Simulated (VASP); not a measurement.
Write the native input for VASP 6.6.1 that does the following.

| Property | Result |
| --- | --- |
| Task | single point |
| Functional | PBE |
| Potentials or basis | VASP PAW PBE potentials, release 64 (Ni, O) |
| Cutoff | 520 eV |
| k mesh | 17 × 17 × 17 |
| Occupations | fermi-dirac, width 0.03 eV |
| Spin | collinear spin, ferromagnetic start |
| Starting moments | [1.5, 0.0] μB |
| Dipole correction | no |
| Further INCAR settings | ALGO = Normal; EDIFF = 1e-06; NBANDS = 19 |

The structure of NiO lies in POSCAR:

```
NiO
1.0
    0.0000000000      2.0913100000      2.1540493000
    2.0913100000      0.0000000000      2.1540493000
    2.0913100000      2.0913100000      0.0000000000
Ni O
1 1
Direct
    0.0000000000      0.0000000000      0.0000000000
    0.5000000000      0.5000000000      0.5000000000
```

This cell differs from its parent crystal: zz strain of +3 %.

One way to write it, as run:

INCAR

```
SYSTEM = NiO
PREC = Accurate
ENCUT = 520
EDIFF = 1E-6
ISMEAR = -1
SIGMA = 0.03
LREAL = .False.
LASPH = .True.
NELM = 150
ALGO = Normal
ISIF = 2
LWAVE = .False.
LCHARG = .False.
ISPIN = 2
MAGMOM = 1.5 0
LORBIT = 11
LMAXMIX = 4
GGA = PE
NBANDS = 19
```

KPOINTS

```
Automatic mesh
0
Gamma
  17 17 17
  0 0 0
```

Potentials or basis: VASP PAW PBE potentials, release 64 (Ni, O).

Command:

```console
$ cat potpaw_PBE.64/Ni/POTCAR potpaw_PBE.64/O/POTCAR > POTCAR
$ mpirun -np 1 vasp_std > vasp.out
```

It gave:

```json
{
  "Pressure": "-1.1 GPa",
  "Net moment": "1.78 μB per cell",
  "Site moments": "Ni +1.46; O +0.28 μB",
  "Valence electrons inside the program's atomic spheres": "Ni 8.93; O 4.96"
}
```

Caveat: the cell differs from its parent crystal (zz strain of +3 %); a cell with one magnetic atom can't hold antiferromagnetic order, which such compounds often take.

Wall time 110 s on 1 thread of Intel(R) Xeon(R) 6975P-C (Granite Rapids), with other jobs on the host, peak memory 0.32 GiB.
